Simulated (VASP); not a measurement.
Set up this calculation in VASP 6.6.1, as the native input.

```yaml
Task: relaxation of shape and atoms at fixed volume
Functional: PBE
Potentials_or_basis: VASP PAW PBE potentials, release 64 (Zn, O)
Cutoff: 600 eV
k_mesh: 12 × 12 × 6
Occupations: gaussian, width 0.1 eV
Spin: no spin polarisation
Dipole_correction: no
Further_INCAR_settings: ALGO = Normal; EDIFF = 1e-07; IBRION = 2; EDIFFG = -0.01; NSW = 50; ISIF = 4
```

The structure of Zn3O lies in POSCAR:

```
Zn3O
1.0
    3.0668633792      0.0000000000      0.0000000000
   -1.5334316896      2.6559815963      0.0000000000
    0.0000000000      0.0000000000      6.8164788357
Zn O
3 1
Direct
    0.0000000000      0.0000000000      0.0631996118
    0.3333333333      0.6666666667      0.6495497165
    0.6666666667      0.3333333333      0.3686855141
    0.3333333333      0.6666666667      0.9285651575
```

These files were run (other wordings do the same):

INCAR

```
SYSTEM = Zn3O
  ALGO = Normal
  EDIFF = 1E-7
  EDIFFG = -0.01
  ENCUT = 600
  GGA = PE
  GGA_COMPAT = .FALSE.
  IBRION = 2
  ISIF = 4
  ISMEAR = 0
  LASPH = .TRUE.
  LCHARG = .FALSE.
  LREAL = .FALSE.
  LWAVE = .FALSE.
  NELM = 120
  NELMIN = 4
  NSW = 50
  PREC = Accurate
  SIGMA = 0.1
```

KPOINTS

```
k-points
0
G
  12 12 6
  0 0 0
```

Potentials or basis: VASP PAW PBE potentials, release 64 (Zn, O).

Launch:

```console
$ cat potpaw_PBE.64/Zn/POTCAR potpaw_PBE.64/O/POTCAR > POTCAR
$ mpirun -np 1 vasp_std > vasp.out
```

Results of the run:

| Property | Result |
| --- | --- |
| Energy gained by relaxing | 1.4 meV/atom |
| Ionic steps | 6 |
| Pressure after relaxing | 2.6 GPa |
| Largest force after relaxing | 0.009 eV/Å |
| Band gap on the k mesh | zero (bands 21 and 22 overlap by 0.50 eV) |

Caveat: semilocal functionals underestimate gaps, and a narrow one can read as zero.

Run time: 11 min on 1 thread of Oxide Virtual Turin-like Processor (shared host), peak memory 0.26 GiB.
